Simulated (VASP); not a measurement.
Write the native input for VASP 6.6.1 that does the following.

```yaml
Task: single point
Functional: PBE
Dispersion: D3(BJ)
Potentials_or_basis: VASP PAW PBE potentials, release 64 (In_d, P)
Cutoff: 500 eV
k_mesh: 10 × 10 × 10
Occupations: gaussian, width 0.02 eV
Spin: no spin polarisation
Dipole_correction: no
Further_INCAR_settings: ALGO = Normal; EDIFF = 1e-06; NBANDS = 16
```

The structure of InP lies in POSCAR:

```
InP
1.0
    0.0000000000      2.9468568195      2.9468568195
    2.9468568195      0.0000000000      2.9468568195
    2.9468568195      2.9468568195      0.0000000000
In P
1 1
Direct
    0.0000000000      0.0000000000      0.0000000000
    0.2500000000      0.2500000000      0.2500000000
```

One way to write it, as run:

INCAR

```
SYSTEM = InP
ALGO     = Normal         ! electronic algorithm
EDIFF    = 1E-6           ! SCF threshold, eV
ENCUT    = 500            ! plane-wave cutoff, eV
GGA      = PE             ! functional
GGA_COMPAT= .False.      
ISIF     = 2              ! what is computed and relaxed
ISMEAR   = 0              ! smearing method
IVDW     = 12             ! dispersion correction
LASPH    = .True.         ! aspherical terms in the spheres
LCHARG   = .False.        ! write CHGCAR
LREAL    = .False.        ! projectors in reciprocal space
LWAVE    = .False.        ! write WAVECAR
NBANDS   = 16             ! bands
NELM     = 120            ! most SCF steps
PREC     = Accurate       ! precision mode
SIGMA    = 0.02           ! smearing width, eV
```

KPOINTS

```
k-points
0
Gamma
  10 10 10
  0 0 0
```

Potentials or basis: VASP PAW PBE potentials, release 64 (In_d, P).

Launch:

```sh
$ cat potpaw_PBE.64/In_d/POTCAR potpaw_PBE.64/P/POTCAR > POTCAR
$ mpirun -np 1 vasp_std > vasp.out
```

It gave:

```json
{
 "Pressure": "-0.1 GPa",
 "Band gap on the k mesh": "0.62 eV",
 "Dispersion energy per atom": "-0.308 eV"
}
```

Caveat: semilocal functionals underestimate gaps, and a narrow one can read as zero; spin-orbit coupling is left out, which moves the levels of the heavy elements.

Wall time 18 s on 1 thread of Intel Xeon 8481C (shared host), peak memory 0.2 GiB.
